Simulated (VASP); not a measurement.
# MoSe2 in VASP: notebook

MoSe2 is run at these levels: PBE+D3(BJ); tasks: single point.

All numbers are computed with VASP 6.6.1; they aren't measurements. Logs are shortened: lines on timing, memory, paths and dates and some standing lists are left out, and cuts for length are marked.

## (1) The cell of the first run

The cell holds a slab with vacuum, 3 atoms: a = 3.234 Å, b = 3.234 Å, c = 24.444 Å, α = 90.00°, β = 90.00°, γ = 120.00°.

## (2) Single point, PBE+D3(BJ)

The input, INCAR:

```
  PREC = Accurate
  ENCUT = 400
  EDIFF = 1E-6
  ISMEAR = 0
  SIGMA = 0.1
  LREAL = F
  LASPH = T
  NELM = 120
  ALGO = Normal
  ISIF = 2
  LWAVE = F
  LCHARG = F
  LDIPOL = T
  IDIPOL = 3
  DIPOL = 0.5 0.5 0.255
  GGA = PE
  IVDW = 12
  NBANDS = 20
  GGA_COMPAT = F
  NELMDL = -8
```

The input, KPOINTS:

```
regular mesh
0
Gamma
  12 12 1
```

The input, POSCAR:

```
MoSe2
1.0
    3.2339993726      0.0000000000      0.0000000000
   -1.6169996863      2.8007256125      0.0000000000
    0.0000000000      0.0000000000     24.4440466297
Mo Se
1 2
Direct
    0.0000000000      0.0000000000      0.2551137196
    0.3333333333      0.6666666667      0.3261335341
    0.6666666667      0.3333333333      0.1840939051
```

Potentials or basis: VASP PAW PBE potentials, release 64 (Mo_sv, Se).

Launch:

```bash
> cat potpaw_PBE.64/Mo_sv/POTCAR potpaw_PBE.64/Se/POTCAR > POTCAR
> mpirun -np 1 vasp_std > vasp.out
```

OUTCAR:

```text
PREC = Accurate
   ENCUT = 400
   EDIFF = 1E-6
   ISMEAR = 0
   LREAL = F
   LASPH = T
   NELM = 120
   ISIF = 2
   GGA = PE
   IVDW = 12
   NELMDL = -8
 IVDW          = 12

 ion  position               nearest neighbor table
   1  0.000  0.000  0.255-   3 2.55   2 2.55   3 2.55   2 2.55   3 2.55   2 2.55
   2  0.333  0.667  0.326-   1 2.55   1 2.55   1 2.55
   3  0.667  0.333  0.184-   1 2.55   1 2.55   1 2.55

  LATTYP: Found a hexagonal cell.
 ALAT       =     3.2339993726
 C/A-ratio  =     7.5584574434

  Lattice vectors:

 A1 = (   3.2339993726,   0.0000000000,   0.0000000000)
 A2 = (  -1.6169996863,   2.8007256125,   0.0000000000)
 A3 = (   0.0000000000,   0.0000000000,  24.4440466297)

Analysis of symmetry for initial positions (statically):
=====================================================================
 Subroutine PRICEL returns:
 Original cell was already a primitive cell.

 Routine SETGRP: Setting up the symmetry group for a
 hexagonal supercell.

 Subroutine GETGRP returns: Found 12 space group operations
 (whereof  6 operations were pure point group operations)
 out of a pool of 24 trial point group operations.

The static configuration has the point symmetry C_3v.
 The point group associated with its full space group is D_3d.

Analysis of symmetry for dynamics (positions and initial velocities):
=====================================================================
 Subroutine PRICEL returns:
 Original cell was already a primitive cell.

 Routine SETGRP: Setting up the symmetry group for a
 hexagonal supercell.

 Subroutine GETGRP returns: Found 12 space group operations
 (whereof  6 operations were pure point group operations)
 out of a pool of 24 trial point group operations.

The dynamic configuration has the point symmetry C_3v.
 The point group associated with its full space group is D_3d.

 Subroutine INISYM returns: Found 12 space group operations
 (whereof  6 operations are pure point group operations),
 and found     1 'primitive' translations

----------------------------------------------------------------------------------------

                                     Primitive cell

  volume of cell :     221.4030

  direct lattice vectors                    reciprocal lattice vectors
     3.233999373  0.000000000  0.000000000     0.309214655  0.178525164  0.000000000
    -1.616999686  2.800725612  0.000000000     0.000000000  0.357050329  0.000000000
     0.000000000  0.000000000 24.444046630     0.000000000  0.000000000  0.040909757

  length of vectors
     3.233999373  3.233999373 24.444046630     0.357050329  0.357050329  0.040909757

  position of ions in fractional coordinates (direct lattice)
     0.000000000  0.000000000  0.255113720
     0.333333333  0.666666667  0.326133534
     0.666666667  0.333333333  0.184093905

  ion indices of the primitive-cell ions
   primitive index   ion index
                 1           1
                 2           2
                 3           3

----------------------------------------------------------------------------------------

 KPOINTS: regular mesh

Automatic generation of k-mesh.
 Grid dimensions read from file:
 generate k-points for:   12   12    1

 Generating k-lattice:

  Cartesian coordinates                     Fractional coordinates (reciprocal lattice)
     0.025767888  0.014877097  0.000000000     0.083333333  0.000000000  0.000000000
     0.000000000  0.029754194  0.000000000     0.000000000  0.083333333  0.000000000
     0.000000000  0.000000000  0.040909757     0.000000000  0.000000000  1.000000000

  Length of vectors
     0.029754194  0.029754194  0.040909757

  Shift w.r.t. Gamma in fractional coordinates (k-lattice)
     0.000000000  0.000000000  0.000000000

 Subroutine IBZKPT returns following result:
 ===========================================

 Found     19 irreducible k-points:

 Following reciprocal coordinates:
            Coordinates               Weight
  0.000000  0.000000  0.000000      1.000000
  0.083333 -0.000000  0.000000      6.000000
  0.166667 -0.000000  0.000000      6.000000
  0.250000 -0.000000  0.000000      6.000000
  0.333333 -0.000000  0.000000      6.000000
  0.416667 -0.000000  0.000000      6.000000
[... 11 lines left out ...]
  0.333333  0.250000  0.000000     12.000000
  0.333333  0.333333  0.000000      2.000000
   k-points           NKPTS =     19   k-points in BZ     NKDIM =     19   number of bands    NBANDS=     20
   number of dos      NEDOS =    301   number of ions     NIONS =      3
   total plane-waves  NPLWV =  92160
   dimension x,y,z NGX =    24 NGY =   24 NGZ =  160
   dimension x,y,z NGXF=    48 NGYF=   48 NGZF=  320
   ions per type =               1   2
   NGX,Y,Z   is equivalent  to a cutoff of  12.34, 12.34, 10.88 a.u.
   NGXF,Y,Z  is equivalent  to a cutoff of  24.67, 24.67, 21.76 a.u.
 SYSTEM =  unknown system
   PREC   = accura    normal or accurate (medium, high low for compatibility)
   ISTART =      0    job   : 0-new  1-cont  2-samecut
   ICHARG =      2    charge: 1-file 2-atom 10-const
   ISPIN  =      1    spin polarized calculation?
   LNONCOLLINEAR =      F non collinear calculations
   LSORBIT =      F    spin-orbit coupling
   LASPH  =      T    aspherical Exc in radial PAW
   ENCUT  =  400.0 eV  29.40 Ry    5.42 a.u.   5.27  5.27 39.86*2*pi/ulx,y,z
   NELM   =    120;   NELMIN=  2; NELMDL= -8     # of ELM steps
   EDIFF  = 0.1E-05   stopping-criterion for ELM
   LREAL  =      F    real-space projection
   EDIFFG = 0.1E-04   stopping-criterion for IOM
   NSW    =      0    number of steps for IOM
   IBRION =     -1    ionic relax: 0-MD 1-quasi-New 2-CG
   NFREE  =      0    steps in history (QN), initial steepest desc. (CG)
   ISIF   =      2    stress and relaxation
   ISYM   =      2    0-nonsym 1-usesym 2-fastsym
   POTIM  = 0.5000    time-step for ionic-motion
   TEBEG  =    0.0;   TEEND  =   0.0 temperature during run
   PSTRESS=    0.0 pullay stress
   NELECT =      26.0000    total number of electrons
   NUPDOWN=      -1.0000    fix difference up-down
   EMIN   =  10.00;   EMAX   =-10.00  energy-range for DOS
   EFERMI =   0.00;   METHOD = LEGACY
   ISMEAR =     0;   SIGMA  =   0.10  broadening in eV -4-tet -1-fermi 0-gaus
   EFERMI_NEDOS =   21; number of points for ismear=-14 and -15
   IALGO  =     38    algorithm
   IMIX   =      4    mixing-type and parameters
     AMIX     =   0.40;   BMIX     =  1.00
     AMIX_MAG =   1.60;   BMIX_MAG =  1.00
  volume/ion in A,a.u.               =      73.80       498.03
  Fermi-wavevector in a.u.,A,eV,Ry     =   0.801687  1.514968  8.744488  0.642702
  Thomas-Fermi vector in A             =   1.909221
   LORBIT       =      0    0 simple, 1 ext, 2 COOP (PROOUT), +10 PAW based schemes
   GGA     = PE    functional components
   LHFCALC =     F    Hartree Fock is set to
   AEXX    =    0.0000 exact exchange contribution
   IVDW    =    12    specifies the selected vdW correction
   LEPSILON=     F    determine dielectric tensor
   LRPA    =     F    only Hartree local field effects (RPA)
 non-spin polarized calculation
 Gauss-broadening in eV      SIGMA  =   0.10
  energy-cutoff  :      400.00
  volume of cell :      221.40
 maximum number of plane-waves:      4053
 NGX is ok and might be reduce to    24
   NGX = 11   NGY = 11   NGZ = 79

 dipolmoment           0.000000      0.000000     -0.000032 electrons x Angstroem

 number of electron      25.9999996 magnetization

 dipolmoment           0.000000      0.000000      0.000001 electrons x Angstroem

 Free energy of the ion-electron system (eV)
  ---------------------------------------------------
  ext. energy  EPLUGINS =         0.00000000
  ---------------------------------------------------
  free energy    TOTEN  =       -19.26254411 eV

  energy without entropy =      -19.25572265  energy(sigma->0) =      -19.25913338

 E-fermi :  -1.4318     XC(G=0):  -3.3667

 val. band max:       -1.4861021990   @ k =   0.2500   0.2500   0.0000
 cond. band min:      -1.3934463934   @ k =   0.2500   0.2500   0.0000
 fundamental gap:      0.0926558056
 Fermi energy:        -1.4317622969

 k-point     1 :       0.0000    0.0000    0.0000
  band No.  band energies     occupation
      1     -63.0088      2.00000
      2     -37.1317      2.00000
      3     -36.9847      2.00000
      4     -36.9847      2.00000
      5     -16.5102      2.00000
      6     -15.6833      2.00000
[... 12 lines left out ...]
     19       2.6787      0.00000
     20       3.2725      0.00000

 k-point     2 :       0.0833   -0.0000    0.0000
  band No.  band energies     occupation
      1     -63.0068      2.00000
      2     -37.1275      2.00000
      3     -37.0059      2.00000
      4     -36.9897      2.00000
      5     -16.4043      2.00000
      6     -15.6258      2.00000
[... 12 lines left out ...]
     19       2.8375      0.00000
     20       3.4173      0.00000

 k-point     3 :       0.1667   -0.0000    0.0000
  band No.  band energies     occupation
      1     -63.0013      2.00000
      2     -37.1160      2.00000
      3     -37.0628      2.00000
      4     -37.0030      2.00000
      5     -16.0996      2.00000
      6     -15.4607      2.00000
[... 12 lines left out ...]
     19       3.2698      0.00000
     20       3.8238      0.00000

 k-point     4 :       0.2500   -0.0000    0.0000
  band No.  band energies     occupation
      1     -62.9938      2.00000
      2     -37.1396      2.00000
      3     -37.0998      2.00000
      4     -37.0209      2.00000
      5     -15.6423      2.00000
      6     -15.2073      2.00000
[... 12 lines left out ...]
     19       3.9383      0.00000
     20       4.4711      0.00000

 k-point     5 :       0.3333   -0.0000    0.0000
  band No.  band energies     occupation
      1     -62.9863      2.00000
      2     -37.2153      2.00000
      3     -37.0839      2.00000
      4     -37.0388      2.00000
      5     -15.1579      2.00000
      6     -14.8679      2.00000
[... 12 lines left out ...]
     19       4.5348      0.00000
     20       4.7755      0.00000

 k-point     6 :       0.4167   -0.0000    0.0000
  band No.  band energies     occupation
      1     -62.9808      2.00000
      2     -37.2702      2.00000
      3     -37.0721      2.00000
      4     -37.0518      2.00000
      5     -14.8610      2.00000
      6     -14.4491      2.00000
[... 12 lines left out ...]
     19       4.2561      0.00000
     20       5.3770      0.00000

 k-point     7 :       0.5000   -0.0000    0.0000
  band No.  band energies     occupation
      1     -62.9788      2.00000
      2     -37.2902      2.00000
      3     -37.0679      2.00000
      4     -37.0566      2.00000
      5     -14.7658      2.00000
      6     -14.2456      2.00000
[... 12 lines left out ...]
     19       4.2189      0.00000
     20       5.1291      0.00000
[... 162 lines left out ...]
 k-point    15 :       0.3333    0.1667    0.0000
  band No.  band energies     occupation
      1     -62.9788      2.00000
      2     -37.2511      2.00000
      3     -37.0967      2.00000
      4     -37.0678      2.00000
      5     -14.6634      2.00000
      6     -14.4019      2.00000
[... 12 lines left out ...]
     19       4.8006      0.00000
     20       5.7879      0.00000

 k-point    16 :       0.4167    0.1667    0.0000
  band No.  band energies     occupation
      1     -62.9770      2.00000
      2     -37.2643      2.00000
      3     -37.1050      2.00000
      4     -37.0643      2.00000
      5     -14.5810      2.00000
      6     -14.2230      2.00000
[... 12 lines left out ...]
     19       4.7164      0.00000
     20       6.6902      0.00000

 k-point    17 :       0.2500    0.2500    0.0000
  band No.  band energies     occupation
      1     -62.9788      2.00000
      2     -37.2324      2.00000
      3     -37.1158      2.00000
      4     -37.0678      2.00000
      5     -14.5755      2.00000
      6     -14.5071      2.00000
[... 12 lines left out ...]
     19       5.3503      0.00000
     20       5.4785      0.00000

 k-point    18 :       0.3333    0.2500    0.0000
  band No.  band energies     occupation
      1     -62.9760      2.00000
      2     -37.2350      2.00000
      3     -37.1473      2.00000
      4     -37.0622      2.00000
      5     -14.4255      2.00000
      6     -14.2588      2.00000
[... 12 lines left out ...]
     19       5.3184      0.00000
     20       6.1372      0.00000

 k-point    19 :       0.3333    0.3333    0.0000
  band No.  band energies     occupation
      1     -62.9750      2.00000
      2     -37.1975      2.00000
      3     -37.1975      2.00000
      4     -37.0601      2.00000
      5     -14.2708      2.00000
      6     -14.2708      2.00000
[... 12 lines left out ...]
     19       6.1736      0.00000
     20       6.1736      0.00000

------------------------ aborting loop because EDIFF is reached ----------------------------------------

 vacuum level on the upper side and lower side of the slab       (xc-potential included)        -0.013        -0.013

 Edisp (eV)   -1.06151

 E8    (eV) :    -0.4877

  FORCE on cell =-STRESS in cart. coord.  units (eV):
  Direction    XX          YY          ZZ          XY          YZ          ZX
  --------------------------------------------------------------------------------------
  -------------------------------------------------------------------------------------
  Total      -0.01964    -0.01964    -0.00311    -0.00000    -0.00000    -0.00000
  in kB      -0.14215    -0.14215    -0.02251    -0.00000    -0.00000    -0.00000
  external pressure =       -0.10 kB  Pullay stress =        0.00 kB

 VOLUME and BASIS-vectors are now :
 -----------------------------------------------------------------------------
  energy-cutoff  :      400.00
  volume of cell :      221.40
      direct lattice vectors                 reciprocal lattice vectors
     3.233999373  0.000000000  0.000000000     0.309214655  0.178525164  0.000000000
    -1.616999686  2.800725612  0.000000000     0.000000000  0.357050329  0.000000000
     0.000000000  0.000000000 24.444046630     0.000000000  0.000000000  0.040909757

 POSITION                                       TOTAL-FORCE (eV/Angst)
 -----------------------------------------------------------------------------------
      0.00000      0.00000      6.23601         0.000000      0.000000     -0.000000
     -0.00000      1.86715      7.97202         0.000000      0.000000      0.035205
      1.61700      0.93358      4.50000        -0.000000      0.000000     -0.035205
 -----------------------------------------------------------------------------------
    total drift:                                0.000000      0.000000      0.000026

  FREE ENERGIE OF THE ION-ELECTRON SYSTEM (eV)
  ---------------------------------------------------
  free  energy   TOTEN  =       -20.3240522317 eV

  energy  without entropy=      -20.3172307718  energy(sigma->0) =      -20.32064150

 vacuum level on the upper side and lower side of the slab         3.074         3.073
```

Wall time 3.5 min (1 thread of Intel Xeon 8259CL, shared host); peak memory 0.27 GiB.

Results:

- Free energy: -20.3241 eV
- Largest force: 0.035 eV/Å
- Band gap on the k mesh: zero (bands 13 and 14 overlap by 0.23 eV)
- Dispersion energy per atom: -0.354 eV

Forces on the atoms (eV/Å):
```
Mo   0.000  0.000  0.000
Se   0.000  0.000  0.035
Se   0.000  0.000 -0.035
```

## (3) Single point, PBE+D3(BJ)

This run uses another cell than the first one.

The input, INCAR:

```
ALGO = Normal
DIPOL = 0.5 0.5 0.500
EDIFF = 1E-6
ENCUT = 400
GGA = PE
GGA_COMPAT = F
IDIPOL = 3
ISIF = 2
ISMEAR = 0
IVDW = 12
LASPH = T
LCHARG = F
LDIPOL = T
LREAL = F
LWAVE = F
NBANDS = 20
NELM = 120
NELMDL = -8
PREC = Accurate
SIGMA = 0.1
```

The input, KPOINTS:

```
k-points
0
Gamma
  6 6 1
```

The input, POSCAR:

```
MoSe2
1.0
    3.2361685443      0.0000000000      0.0000000000
   -1.6180842722      2.8026041703      0.0000000000
    0.0000000000      0.0000000000     32.0000000000
Mo Se
1 2
Direct
    0.0000000000      0.0000000000      0.5000000000
    0.3333333333      0.6666666667      0.5541742338
    0.6666666667      0.3333333333      0.4458257662
```

Potentials or basis: VASP PAW PBE potentials, release 64 (Mo_sv, Se).

Launch:

```bash
> cat potpaw_PBE.64/Mo_sv/POTCAR potpaw_PBE.64/Se/POTCAR > POTCAR
> mpirun -np 1 vasp_std > vasp.out
```

OUTCAR:

```text
EDIFF = 1E-6
   ENCUT = 400
   GGA = PE
   ISIF = 2
   ISMEAR = 0
   IVDW = 12
   LASPH = T
   LREAL = F
   NELM = 120
   NELMDL = -8
   PREC = Accurate
 IVDW          = 12

 ion  position               nearest neighbor table
   1  0.000  0.000  0.500-   2 2.55   3 2.55   3 2.55   2 2.55   3 2.55   2 2.55
   2  0.333  0.667  0.554-   1 2.55   1 2.55   1 2.55
   3  0.667  0.333  0.446-   1 2.55   1 2.55   1 2.55

  LATTYP: Found a hexagonal cell.
 ALAT       =     3.2361685443
 C/A-ratio  =     9.8882365248

  Lattice vectors:

[... 342 lines left out ...]

  FORCE on cell =-STRESS in cart. coord.  units (eV):
  Direction    XX          YY          ZZ          XY          YZ          ZX
  --------------------------------------------------------------------------------------
  -------------------------------------------------------------------------------------
  Total      -0.01725    -0.01725     0.03103     0.00000    -0.00000    -0.00000
  in kB      -0.09523    -0.09523     0.17130     0.00000    -0.00000    -0.00000
  external pressure =       -0.01 kB  Pullay stress =        0.00 kB

 VOLUME and BASIS-vectors are now :
 -----------------------------------------------------------------------------
  energy-cutoff  :      400.00
  volume of cell :      290.23
      direct lattice vectors                 reciprocal lattice vectors
     3.236168544  0.000000000  0.000000000     0.309007391  0.178405501  0.000000000
    -1.618084272  2.802604170  0.000000000     0.000000000  0.356811001  0.000000000
     0.000000000  0.000000000 32.000000000     0.000000000  0.000000000  0.031250000

 POSITION                                       TOTAL-FORCE (eV/Angst)
 -----------------------------------------------------------------------------------
      0.00000      0.00000     16.00000        -0.000000      0.000000      0.000000
     -0.00000      1.86840     17.73358        -0.000000      0.000000      0.044217
      1.61808      0.93420     14.26642         0.000000     -0.000000     -0.044217
 -----------------------------------------------------------------------------------
    total drift:                                0.000000      0.000000     -0.000000

  FREE ENERGIE OF THE ION-ELECTRON SYSTEM (eV)
  ---------------------------------------------------
  free  energy   TOTEN  =       -20.3511705764 eV

  energy  without entropy=      -20.3425582351  energy(sigma->0) =      -20.34686441

 vacuum level on the upper side and lower side of the slab         2.372         2.372
```

OSZICAR:

```text
N       E                     dE             d eps       ncg     rms          rms(c)
DAV:   1     0.130339524699E+03    0.13034E+03   -0.11351E+04   392   0.784E+02
DAV:   2    -0.926685372428E+01   -0.13961E+03   -0.13656E+03   396   0.179E+02
DAV:   3    -0.201384543130E+02   -0.10872E+02   -0.10623E+02   364   0.470E+01
[... 17 lines left out ...]
DAV:  21    -0.192909820220E+02   -0.38646E-04   -0.14833E-06   276   0.327E-03    0.102E-03
DAV:  22    -0.192909913528E+02   -0.93308E-05   -0.21897E-07   256   0.153E-03    0.710E-04
DAV:  23    -0.192909946248E+02   -0.32720E-05   -0.52228E-08   212   0.642E-04    0.179E-04
DAV:  24    -0.192909960168E+02   -0.13920E-05   -0.27220E-08   216   0.467E-04    0.970E-05
DAV:  25    -0.192909966228E+02   -0.60601E-06   -0.11049E-08   200   0.273E-04
   1 F= -.20351171E+02 E0= -.20346864E+02  d E =-.861234E-02
```

stdout:

```text
POSCAR found type information on POSCAR MoSe
 POSCAR found :  2 types and       3 ions
 scaLAPACK will be used
 LDA part: xc-table for (Slater+PW92), standard interpolation
 POSCAR, INCAR and KPOINTS ok, starting setup
 FFT: planning ... GRIDC
 FFT: planning ... GRID_SOFT
 FFT: planning ... GRID
 WAVECAR not read
 entering main loop
```

Run time: 44 s. Hardware: 1 thread of Intel Xeon 8481C, shared host; peak memory 0.33 GiB.

What came out:

```yaml
Free_energy: -20.3512 eV
Largest_force: 0.044 eV/Å
Band_gap_on_the_k_mesh: zero (bands 13 and 14 overlap by 0.19 eV)
Dispersion_energy_per_atom: -0.353 eV
```

Forces on the atoms (eV/Å):
```
Mo   0.000  0.000  0.000
Se   0.000  0.000  0.044
Se   0.000  0.000 -0.044
```

Caveat: the k points lie up to 0.37 Å⁻¹ apart.

The gap in the log of VASP goes by the Fermi energy; the results here count the filled bands.